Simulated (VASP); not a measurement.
Set up this calculation in VASP 6.6.1, as the native input.

| Property | Result |
| --- | --- |
| Task | single point |
| Functional | PBE |
| Potentials or basis | VASP PAW PBE potentials, release 64 (In_d, W_sv, O_h) |
| Cutoff | 1340 eV |
| k mesh | 5 × 5 × 5 |
| Occupations | fermi-dirac, width 0.05 eV |
| Spin | no spin polarisation |
| Dipole correction | no |
| Further INCAR settings | ALGO = Normal; EDIFF = 1e-06; NBANDS = 48 |

The structure of InW2O6 lies in POSCAR:

```
InW2O6
1.0
    0.0000000000      3.9133953520      3.9133953520
    3.9133953520      0.0000000000      3.9133953520
    3.9133953520      3.9133953520      0.0000000000
In W O
1 2 6
Direct
    0.5000000000      0.5000000000      0.5000000000
    0.2500000000      0.2500000000      0.2500000000
    0.7500000000      0.7500000000      0.7500000000
    0.5000000000      0.5000000000      0.0000000000
    0.0000000000      0.0000000000      0.5000000000
    0.0000000000      0.5000000000      0.5000000000
    0.5000000000      0.0000000000      0.0000000000
    0.5000000000      0.0000000000      0.5000000000
    0.0000000000      0.5000000000      0.0000000000
```

The input as run:

INCAR

```
  PREC = Accurate
  ENCUT = 1340
  EDIFF = 1E-6
  ISMEAR = -1
  SIGMA = 0.05
  LREAL = False
  LASPH = True
  NELM = 120
  ALGO = Normal
  ISIF = 2
  LWAVE = False
  LCHARG = False
  GGA = PE
  NBANDS = 48
  GGA_COMPAT = False
```

KPOINTS

```
regular mesh
0
Gamma
  5 5 5
```

Potentials or basis: VASP PAW PBE potentials, release 64 (In_d, W_sv, O_h).

Command:

```sh
$ cat potpaw_PBE.64/In_d/POTCAR potpaw_PBE.64/W_sv/POTCAR potpaw_PBE.64/O_h/POTCAR > POTCAR
$ mpirun -np 1 vasp_std > vasp.out
```

It gave:

```json
{
  "Pressure": "1.0 GPa",
  "Band gap on the k mesh": "zero (an odd number of electrons rules out a gap without spin polarisation)"
}
```

Caveat: spin-orbit coupling is left out, which moves the levels of the heavy elements; an odd number of electrons without spin polarisation forces a metal; a magnetic or distorted state may lie lower.

Run time: 7.5 min on 1 thread of Intel(R) Xeon(R) Platinum 8488C (Sapphire Rapids), on a shared host, peak memory 0.79 GiB.
